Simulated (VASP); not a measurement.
A run of VASP 6.6.1 is set up as follows.

POSCAR

```
SiSeS
1.0
    3.3923941875      0.0000000000      0.0000000000
   -1.6961970938      2.9378995460      0.0000000000
    0.0000000000      0.0000000000     29.1716634352
Si S Se
1 1 1
Direct
    0.0000000000      0.0000000000      0.3102007697
    0.3333333333      0.6666666667      0.3544683643
    0.6666666667      0.3333333333      0.2608865874
```

The input INCAR.step1:

```
PREC = Accurate ; ENCUT = 520
EDIFF = 1E-5 ; ISMEAR = 0
SIGMA = 0.01 ; LREAL = False
LASPH = True ; NELM = 80
ALGO = Normal ; ISIF = 2
LWAVE = True ; LCHARG = False
LDIPOL = True ; IDIPOL = 3
DIPOL = 0.5 0.5 0.309 ; NBANDS = 15
GGA = PE
```

INCAR.step2

```
PREC = Accurate ; ENCUT = 520
EDIFF = 1E-6 ; ISMEAR = 0
SIGMA = 0.01 ; LREAL = False
LASPH = True ; NELM = 80
ALGO = Normal ; ISIF = 2
LWAVE = False ; LCHARG = False
LDIPOL = True ; IDIPOL = 3
DIPOL = 0.5 0.5 0.309 ; GGA = PE
LHFCALC = True ; AEXX = 0.25
PRECFOCK = Normal ; NBANDS = 15
ISTART = 1
```

The input KPOINTS:

```
Automatic mesh
0
Gamma
  6 6 1
```

Potentials or basis: VASP PAW PBE potentials, release 64 (Si, S, Se).

Launch:

```console
$ cat potpaw_PBE.64/Si/POTCAR potpaw_PBE.64/S/POTCAR potpaw_PBE.64/Se/POTCAR > POTCAR
$ cp INCAR.step1 INCAR
$ mpirun -np 1 vasp_std > vasp.out
$ cp INCAR.step2 INCAR
$ mpirun -np 1 vasp_std > vasp.out
```

(1) Predict the band gap on the k mesh.

(2) Predict the largest force.

Results:

(1) 2.22 eV (least direct gap 2.96 eV).

(2) 0.265 eV/Å.

Caveat: the PAW data sets were made with another functional, which shifts forces and pressure a little.

The PBE0 single point behind this (3 atoms in its input) took 8 min of wall time on one MPI rank of Intel Xeon 6975P-C (Granite Rapids). The host was shared with other jobs.
